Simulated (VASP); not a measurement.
Input of a VASP 6.6.1 run:

File INCAR:

```
PREC = Accurate ; ENCUT = 600
EDIFF = 1E-6 ; ISMEAR = -1
SIGMA = 0.1 ; LREAL = F
LASPH = T ; NELM = 200
ALGO = Normal ; ISIF = 2
LWAVE = F ; LCHARG = T
ISPIN = 2 ; MAGMOM = 0 0 0 0 0 2.4
LORBIT = 11 ; LMAXMIX = 4
GGA = CA ; LELF = T
LVHAR = T ; NBANDS = 22
GGA_COMPAT = F
```

The input KPOINTS:

```
regular mesh
0
Gamma
  2 2 2
```

POSCAR

```
Be4AlFe
1.0
    4.2218220000      0.0000000000      0.0000000000
    2.1109110000      3.6562051023      0.0000000000
    2.1109110000      1.2187350341      3.4471032283
Be Al Fe
4 1 1
Direct
    0.8769080000      0.8769080000      0.3692760000
    0.8769080000      0.3692760000      0.8769080000
    0.3692760000      0.8769080000      0.8769080000
    0.8769080000      0.8769080000      0.8769080000
    0.5000000000      0.5000000000      0.5000000000
    0.2500000000      0.2500000000      0.2500000000
```

Potentials or basis: VASP PAW LDA potentials, release 64 (Be, Al, Fe).

Command:

```bash
$ cat potpaw_LDA.64/Be/POTCAR potpaw_LDA.64/Al/POTCAR potpaw_LDA.64/Fe/POTCAR > POTCAR
$ mpirun -np 1 vasp_std > vasp.out
```

Problem. Estimate the pressure.

Solution. -7.7 GPa.

Problem. Estimate the net moment.

Solution. 0.21 μB per cell.

Problem. What does it give for the site moments?

Solution. Be +0.00; Al -0.00; Fe +0.20 μB.

Problem. Estimate the largest force.

Solution. 0.039 eV/Å.

Forces in eV/Å, atoms in the order of the input:
```
Be   0.000  0.000 -0.039
Be   0.000 -0.037  0.013
Be  -0.032  0.018  0.013
Be   0.032  0.018  0.013
Al   0.000  0.000  0.000
Fe   0.000  0.000  0.000
```

Caveat: the k points lie up to 0.91 Å⁻¹ apart, too coarse for converged energies, forces and pressures.

The LDA single point behind this (6 atoms in its input) took 18 s (wall time) on one MPI rank of Intel Xeon 8481C. The host was shared with other jobs.
